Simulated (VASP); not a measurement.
A run of VASP 6.6.1 is set up as follows.

Contents of INCAR:

```
SYSTEM = TaNbO
PREC = Accurate
ENCUT = 600
EDIFF = 1E-7
ISMEAR = 0
SIGMA = 0.1
LREAL = .False.
LASPH = .True.
NELM = 100
ALGO = Normal
ISIF = 3
LWAVE = .False.
LCHARG = .False.
GGA = PE
IBRION = 2
NSW = 90
EDIFFG = -0.04
```

KPOINTS

```
Automatic mesh
0
Gamma
  6 6 4
  0 0 0
```

Contents of POSCAR:

```
TaNbO
1.0
    2.9509502892      0.0000000000      0.0000000000
   -0.0303247282      3.2979743876      0.0000000000
   -0.4232574367     -0.3837995170      4.1250708835
Ta Nb O
1 1 1
Direct
    0.0000000000      0.0000000000      0.0000000000
    0.5000000000      0.5000000000      0.5000000000
    0.0000000000      0.0000000000      0.5000000000
```

Potentials or basis: VASP PAW PBE potentials, release 64 (Ta_pv, Nb_sv, O).

Run with:

```bash
$ cat potpaw_PBE.64/Ta_pv/POTCAR potpaw_PBE.64/Nb_sv/POTCAR potpaw_PBE.64/O/POTCAR > POTCAR
$ mpirun -np 1 vasp_std > vasp.out
```

Q: Estimate the band gap on the k mesh.

A: Zero (band 15 reaches 11.12 eV, above the bottom of band 16 at 8.96 eV).

Q: Estimate the relaxed cell.

A: a = 2.772 Å, b = 3.412 Å, c = 4.355 Å, α = 89.89°, β = 90.00°, γ = 90.01°.

Q: What does it give for the space group after relaxing (to 0.05 Å)?

A: Pmmm (No. 47).

Q: What does it give for the relaxed volume?

A: 13.73 Å³/atom.

Stress tensor (GPa, compression positive):
```
 0.21  0.03  0.01
 0.03 -0.16 -0.12
 0.01 -0.12 -0.19
```

Caveat: the k points lie up to 0.38 Å⁻¹ apart in the final cell; spin-orbit coupling is left out, which moves the levels of the heavy elements.

The PBE cell relaxation behind this (3 atoms in its input) took 8.3 min (wall time) on one MPI rank of Intel Xeon 6975P-C. The host was shared, so the time is rough.
